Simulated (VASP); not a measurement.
# CdAgF4 (P4/mmm) in VASP: single point with PBE

Aim: the single point of CdAgF4 with PBE.

All numbers are computed with VASP 6.6.1; they aren't measurements. Logs are shortened: lines on timing, memory, paths and dates and some standing lists are left out, and cuts for length are marked.

**1. The cell of the first run**

The structure is tetragonal, space group P4/mmm (No. 123). The conventional cell has a = 3.886 Å, b = 3.886 Å, c = 5.454 Å, α = 90.00°, β = 90.00°, γ = 90.00°. Within 3.1 Å of Cd (site symmetry 4/mmm) lie 8 F at 2.37 Å. Ag (site symmetry 4/mmm) has 8 F at 2.38 Å within 3.1 Å. Within 3.1 Å of F (site symmetry 2mm) lie 2 Cd at 2.37 Å and 2 Ag at 2.38 Å and 6 F at 2.72 to 2.75 Å.

The cell was generated, and may not be a known phase.

**2. Single point, PBE, collinear spin**

File INCAR:

```
PREC     = Accurate       # precision mode
ENCUT    = 600            # plane-wave cutoff, eV
EDIFF    = 1E-6           # SCF threshold, eV
ISMEAR   = 0              # smearing method
SIGMA    = 0.1            # smearing width, eV
LREAL    = False          # projectors in reciprocal space
LASPH    = True           # aspherical terms in the spheres
NELM     = 200            # most SCF steps
ALGO     = Normal         # electronic algorithm
ISIF     = 2              # what is computed and relaxed
LWAVE    = False          # write WAVECAR
LCHARG   = False          # write CHGCAR
ISPIN    = 2              # spin polarisation
MAGMOM   = 0 0.59 0 0 0 0 # initial moments
LORBIT   = 11             # projections on sites
LMAXMIX  = 4              # l up to which the mixer works
GGA      = PE             # functional
NBANDS   = 38             # bands
GGA_COMPAT= False        
KPAR     = 4
```

File KPOINTS:

```
regular mesh
0
Gamma
  10 10 8
```

File POSCAR:

```
CdAgF4
1.0
    3.8857449376      0.0000000000      0.0000000000
    0.0000000000      3.8857449376      0.0000000000
    0.0000000000      0.0000000000      5.4538642326
Cd Ag F
1 1 4
Direct
    0.0000000000      0.0000000000      0.0000000000
    0.5000000000      0.5000000000      0.5000000000
    0.5000000000      0.0000000000      0.7504711029
    0.0000000000      0.5000000000      0.2495288971
    0.5000000000      0.0000000000      0.2495288971
    0.0000000000      0.5000000000      0.7504711029
```

Potentials or basis: VASP PAW PBE potentials, release 64 (Cd, Ag, F).

Started as:

```sh
$ cat potpaw_PBE.64/Cd/POTCAR potpaw_PBE.64/Ag/POTCAR potpaw_PBE.64/F/POTCAR > POTCAR
$ mpirun -np 4 vasp_std > vasp.out
```

OUTCAR:

```text
PREC = Accurate
   ENCUT = 600
   EDIFF = 1E-6
   ISMEAR = 0
   LREAL = False
   LASPH = True
   NELM = 200
   ISIF = 2
   ISPIN = 2
   LORBIT = 11
   GGA = PE

 ion  position               nearest neighbor table
   1  0.000  0.000  0.000-   3 2.37   4 2.37   5 2.37   6 2.37   4 2.37   6 2.37   3 2.37   5 2.37

   2  0.500  0.500  0.500-   3 2.38   4 2.38   5 2.38   6 2.38   3 2.38   5 2.38   4 2.38   6 2.38

   3  0.500  0.000  0.750-   1 2.37   1 2.37   2 2.38   2 2.38
   4  0.000  0.500  0.250-   1 2.37   1 2.37   2 2.38   2 2.38
   5  0.500  0.000  0.250-   1 2.37   1 2.37   2 2.38   2 2.38
   6  0.000  0.500  0.750-   1 2.37   1 2.37   2 2.38   2 2.38

  LATTYP: Found a simple tetragonal cell.
 ALAT       =     3.8857449376
 C/A-ratio  =     1.4035569293

  Lattice vectors:

 A1 = (   3.8857449376,   0.0000000000,   0.0000000000)
 A2 = (   0.0000000000,   3.8857449376,   0.0000000000)
 A3 = (   0.0000000000,   0.0000000000,   5.4538642326)

Analysis of symmetry for initial positions (statically):
=====================================================================
 Subroutine PRICEL returns:
 Original cell was already a primitive cell.

 Routine SETGRP: Setting up the symmetry group for a
 simple tetragonal supercell.

 Subroutine GETGRP returns: Found 16 space group operations
 (whereof 16 operations were pure point group operations)
 out of a pool of 16 trial point group operations.

The static configuration has the point symmetry D_4h.

Analysis of symmetry for dynamics (positions and initial velocities):
=====================================================================
 Subroutine PRICEL returns:
 Original cell was already a primitive cell.

 Routine SETGRP: Setting up the symmetry group for a
 simple tetragonal supercell.

 Subroutine GETGRP returns: Found 16 space group operations
 (whereof 16 operations were pure point group operations)
 out of a pool of 16 trial point group operations.

The dynamic configuration has the point symmetry D_4h.

Analysis of structural, dynamic, and magnetic symmetry:
=====================================================================
 Subroutine PRICEL returns:
 Original cell was already a primitive cell.

 Routine SETGRP: Setting up the symmetry group for a
 simple tetragonal supercell.

 Subroutine GETGRP returns: Found 16 space group operations
 (whereof 16 operations were pure point group operations)
 out of a pool of 16 trial point group operations.

The overall configuration has the point symmetry D_4h.

 Subroutine INISYM returns: Found 16 space group operations
 (whereof 16 operations are pure point group operations),
 and found     1 'primitive' translations

----------------------------------------------------------------------------------------

                                     Primitive cell

  volume of cell :      82.3480

  direct lattice vectors                    reciprocal lattice vectors
     3.885744938  0.000000000  0.000000000     0.257350911  0.000000000  0.000000000
     0.000000000  3.885744938  0.000000000     0.000000000  0.257350911  0.000000000
     0.000000000  0.000000000  5.453864233     0.000000000  0.000000000  0.183356233

  length of vectors
     3.885744938  3.885744938  5.453864233     0.257350911  0.257350911  0.183356233

  position of ions in fractional coordinates (direct lattice)
     0.000000000  0.000000000  0.000000000
     0.500000000  0.500000000  0.500000000
     0.500000000  0.000000000  0.750471103
     0.000000000  0.500000000  0.249528897
     0.500000000  0.000000000  0.249528897
     0.000000000  0.500000000  0.750471103

  ion indices of the primitive-cell ions
   primitive index   ion index
                 1           1
                 2           2
                 3           3
                 4           4
                 5           5
                 6           6

----------------------------------------------------------------------------------------

 KPOINTS: regular mesh
[... 29 lines left out ...]
  0.400000  0.000000  0.000000      4.000000
  0.500000  0.000000  0.000000      2.000000
[... 16 lines left out ...]
  0.100000  0.000000  0.125000      8.000000
  0.200000  0.000000  0.125000      8.000000
 [... further k-points ...]
   k-points           NKPTS =    105   k-points in BZ     NKDIM =    105   number of bands    NBANDS=     38
   number of dos      NEDOS =    301   number of ions     NIONS =      6
   total plane-waves  NPLWV =  49152
   dimension x,y,z NGX =    32 NGY =   32 NGZ =   48
   dimension x,y,z NGXF=    64 NGYF=   64 NGZF=   96
   ions per type =               1   1   4
   NGX,Y,Z   is equivalent  to a cutoff of  13.69, 13.69, 14.63 a.u.
   NGXF,Y,Z  is equivalent  to a cutoff of  27.38, 27.38, 29.26 a.u.
 SYSTEM =  unknown system
   PREC   = accura    normal or accurate (medium, high low for compatibility)
   ISTART =      0    job   : 0-new  1-cont  2-samecut
   ICHARG =      2    charge: 1-file 2-atom 10-const
   ISPIN  =      2    spin polarized calculation?
   LNONCOLLINEAR =      F non collinear calculations
   LSORBIT =      F    spin-orbit coupling
   LASPH  =      T    aspherical Exc in radial PAW
   ENCUT  =  600.0 eV  44.10 Ry    6.64 a.u.   7.76  7.76 10.89*2*pi/ulx,y,z
   NELM   =    200;   NELMIN=  2; NELMDL= -5     # of ELM steps
   EDIFF  = 0.1E-05   stopping-criterion for ELM
   LREAL  =      F    real-space projection
   EDIFFG = 0.1E-04   stopping-criterion for IOM
   NSW    =      0    number of steps for IOM
   IBRION =     -1    ionic relax: 0-MD 1-quasi-New 2-CG
   NFREE  =      0    steps in history (QN), initial steepest desc. (CG)
   ISIF   =      2    stress and relaxation
   ISYM   =      2    0-nonsym 1-usesym 2-fastsym
   POTIM  = 0.5000    time-step for ionic-motion
   TEBEG  =    0.0;   TEEND  =   0.0 temperature during run
   PSTRESS=    0.0 pullay stress
   NELECT =      51.0000    total number of electrons
   NUPDOWN=      -1.0000    fix difference up-down
   EMIN   =  10.00;   EMAX   =-10.00  energy-range for DOS
   EFERMI =   0.00;   METHOD = LEGACY
   ISMEAR =     0;   SIGMA  =   0.10  broadening in eV -4-tet -1-fermi 0-gaus
   EFERMI_NEDOS =   21; number of points for ismear=-14 and -15
   IALGO  =     38    algorithm
   IMIX   =      4    mixing-type and parameters
     AMIX     =   0.40;   BMIX     =  1.00
     AMIX_MAG =   1.60;   BMIX_MAG =  1.00
  volume/ion in A,a.u.               =      13.72        92.62
  Fermi-wavevector in a.u.,A,eV,Ry     =   1.395449  2.637016 26.494319  1.947277
  Thomas-Fermi vector in A             =   2.518900
   LORBIT       =     11    0 simple, 1 ext, 2 COOP (PROOUT), +10 PAW based schemes
   GGA     = PE    functional components
   LHFCALC =     F    Hartree Fock is set to
   AEXX    =    0.0000 exact exchange contribution
   IVDW    =     0    specifies the selected vdW correction
   LEPSILON=     F    determine dielectric tensor
   LRPA    =     F    only Hartree local field effects (RPA)
 spin polarized calculation
 Gauss-broadening in eV      SIGMA  =   0.10
  energy-cutoff  :      600.00
  volume of cell :       82.35
 maximum number of plane-waves:      2776
 NGX is ok and might be reduce to    32

 number of electron      50.9999955 magnetization       0.9999767

 Free energy of the ion-electron system (eV)
  ---------------------------------------------------
  ext. energy  EPLUGINS =         0.00000000
  ---------------------------------------------------
  free energy    TOTEN  =       -20.17303869 eV

  energy without entropy =      -20.14921843  energy(sigma->0) =      -20.16112856

 E-fermi :   0.2199     XC(G=0): -10.1388

 val. band max:        0.2165627613   @ k =   0.1000   0.1000   0.3750
 cond. band min:       0.2220671516   @ k =   0.4000   0.2000   0.3750
 fundamental gap:      0.0055043903
 Fermi energy:         0.2199271076

 spin component 1

 k-point     1 :       0.0000    0.0000    0.0000
  band No.  band energies     occupation
      1     -21.4177      1.00000
      2     -21.0189      1.00000
      3     -20.8087      1.00000
      4     -20.4927      1.00000
      5      -5.9769      1.00000
      6      -5.9769      1.00000
[... 949 lines left out ...]
     36      18.2128      0.00000
     37      18.3934      0.00000

 [... further k-points ...]

 spin component 2

 k-point     1 :       0.0000    0.0000    0.0000
  band No.  band energies     occupation
      1     -21.2230      1.00000
      2     -20.8163      1.00000
      3     -20.6034      1.00000
      4     -20.2817      1.00000
      5      -5.9444      1.00000
      6      -5.9444      1.00000
[... 949 lines left out ...]
     36      18.2510      0.00000
     37      18.4359      0.00000

 [... further k-points ...]

 [bands above 37 left out]

------------------------ aborting loop because EDIFF is reached ----------------------------------------

  FORCE on cell =-STRESS in cart. coord.  units (eV):
  Direction    XX          YY          ZZ          XY          YZ          ZX
  --------------------------------------------------------------------------------------
  -------------------------------------------------------------------------------------
  Total       -0.0423836     -0.0423836     -0.0478843      0.0000000      0.0000000      0.0000000
  in kB       -0.8246236     -0.8246236     -0.9316459      0.0000000      0.0000000      0.0000000
  external PRESSURE =      -0.8602977 kB  Pullay stress =       0.0000000 kB

 VOLUME and BASIS-vectors are now :
 -----------------------------------------------------------------------------
  energy-cutoff  :      600.00
  volume of cell :       82.35
      direct lattice vectors                 reciprocal lattice vectors
     3.885744938  0.000000000  0.000000000     0.257350911  0.000000000  0.000000000
     0.000000000  3.885744938  0.000000000     0.000000000  0.257350911  0.000000000
     0.000000000  0.000000000  5.453864233     0.000000000  0.000000000  0.183356233

 POSITION                                       TOTAL-FORCE (eV/Angst)
 -----------------------------------------------------------------------------------
      0.00000      0.00000      0.00000        -0.000000      0.000000      0.000000
      1.94287      1.94287      2.72693        -0.000000      0.000000      0.000000
      1.94287      0.00000      4.09297         0.000000     -0.000000     -0.037315
      0.00000      1.94287      1.36090         0.000000      0.000000      0.037315
      1.94287      0.00000      1.36090        -0.000000      0.000000      0.037315
      0.00000      1.94287      4.09297        -0.000000     -0.000000     -0.037315
 -----------------------------------------------------------------------------------
    total drift:                                0.000000      0.000000      0.000000

  FREE ENERGIE OF THE ION-ELECTRON SYSTEM (eV)
  ---------------------------------------------------
  free  energy   TOTEN  =       -20.1730386869 eV

  energy  without entropy=      -20.1492184289  energy(sigma->0) =      -20.16112856

 total charge

# of ion       s       p       d       tot
------------------------------------------
    1        0.223   0.177   9.678  10.078
    2        0.188   0.178   9.055   9.421
    3        1.738   4.299   0.000   6.037
    4        1.738   4.299   0.000   6.037
    5        1.738   4.299   0.000   6.037
    6        1.738   4.299   0.000   6.037
--------------------------------------------------
tot          7.363  17.552  18.733  43.649

 magnetization (x)

# of ion       s       p       d       tot
------------------------------------------
    1       -0.003  -0.002   0.004  -0.001
    2       -0.003  -0.003   0.549   0.544
    3        0.001   0.108   0.000   0.109
    4        0.001   0.108   0.000   0.109
    5        0.001   0.108   0.000   0.109
    6        0.001   0.108   0.000   0.109
--------------------------------------------------
tot         -0.003   0.427   0.553   0.977
```

It took 5.2 min on 4 MPI ranks of Oxide Virtual Turin-like, shared host; peak memory 0.66 GiB.

Results:

| Quantity | Value |
| --- | --- |
| Free energy | -20.1730 eV |
| Pressure | -0.1 GPa |
| Largest force | 0.037 eV/Å |
| Band gap on the k mesh | zero (filled and empty bands overlap) |
| Net moment | 1.00 μB per cell |
| Site moments | Cd -0.00; Ag +0.54; F +0.11 μB |
| Valence electrons inside the program's atomic spheres | Cd 10.08; Ag 9.42; F 6.04 |

Forces on the atoms (eV/Å):
```
Cd   0.000  0.000  0.000
Ag   0.000  0.000  0.000
F    0.000  0.000 -0.037
F    0.000  0.000  0.037
F    0.000  0.000  0.037
F    0.000  0.000 -0.037
```

Levels at points of the mesh, in eV from the Fermi level:
Spin up:
```
           k point  band 24  band 25  band 26  band 27  band 28  band 29
(0.00, 0.00, 0.00)    -0.45    -0.26    -0.26     2.42     7.36     8.80
(0.50, 0.00, 0.00)    -0.87    -0.72    -0.28     5.44     6.37     9.59
(0.50, 0.50, 0.00)    -0.64    -0.64    -0.38     6.62     7.99     8.84
(0.00, 0.00, 0.50)    -0.38    -0.38    -0.31     4.10     4.97    10.00
(0.50, 0.00, 0.50)    -0.83    -0.32    -0.31     5.79     7.00     8.11
(0.50, 0.50, 0.50)    -1.39    -1.08    -0.32     6.65     8.02    10.40
```
Spin down:
| k point | band 23 | band 24 | band 25 | band 26 | band 27 | band 28 |
| --- | --- | --- | --- | --- | --- | --- |
| (0.00, 0.00, 0.00) | -1.20 | -0.11 | 0.25 | 0.25 | 2.47 | 7.46 |
| (0.50, 0.00, 0.00) | -1.23 | -0.50 | -0.36 | 0.23 | 5.48 | 6.54 |
| (0.50, 0.50, 0.00) | -1.07 | -0.32 | -0.32 | 0.06 | 6.65 | 8.20 |
| (0.00, 0.00, 0.50) | -1.26 | 0.04 | 0.12 | 0.12 | 4.15 | 5.07 |
| (0.50, 0.00, 0.50) | -0.86 | -0.49 | 0.04 | 0.19 | 5.83 | 7.18 |
| (0.50, 0.50, 0.50) | -0.99 | -0.95 | -0.95 | 0.12 | 6.68 | 8.24 |
